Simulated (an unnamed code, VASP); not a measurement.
MoS2: VASP beside the unnamed code

```xyz
3
Lattice="3.1690 0.0000 0.0000 -1.5845 2.7444 0.0000 0.0000 0.0000 30.0606" Properties=species:S:1:pos:R:3 pbc="T T T"
S     0.0000    1.8296   11.5624
S     0.0000    1.8296   14.6982
Mo    1.5845    0.9148   13.1303
```

Alike in both runs: functional PBE; k mesh 12 × 12 × 1; occupations gaussian, width 0.05 eV; no spin polarisation.

The unnamed code relaxed the structure, and its values are those at the end. VASP's run is a single point on that final structure, the one shown.

```csv
,VASP,unnamed code
version,VASP 6.6.1,unnamed code
potentials or method,"VASP PAW PBE potentials, release 64 (S, Mo_sv), cutoff 400 eV","plane-wave PAW, scalar-relativistic"
valence electrons in the cell,26,26
```

The unnamed code gave:

* gap on the k mesh at the Fermi level (eV): 1.73
* rms of the force components (eV/Å): 0.000

Question: Estimate VASP's values.

Answer: gap on the k mesh at the Fermi level (eV): 1.73; rms of the force components (eV/Å): 0.004.

The unnamed code's warnings: slab cell height set, stress scf threshold loose.

Run times:

|  | VASP | unnamed code |
| --- | --- | --- |
| wall time | not given | 3.3 s |
| run on | 1 core | 8 threads |
| processor | Intel Xeon 6975P-C (Granite Rapids) | Intel Xeon 6975P-C (Granite Rapids) |
| launch command | `mpirun -np 1 vasp_std > vasp.out` | `dft run input.yaml --threads 8 --pin off --max-ram 20480MiB --backend cpu --events-out ev --progress --plain --runs-dir out` |

Each time is that of a single run on a host shared with other jobs, which can slow it. The unnamed code's time covers its whole relaxation, of 4 steps. The unnamed code was a development build. These times show the scale of the cost.
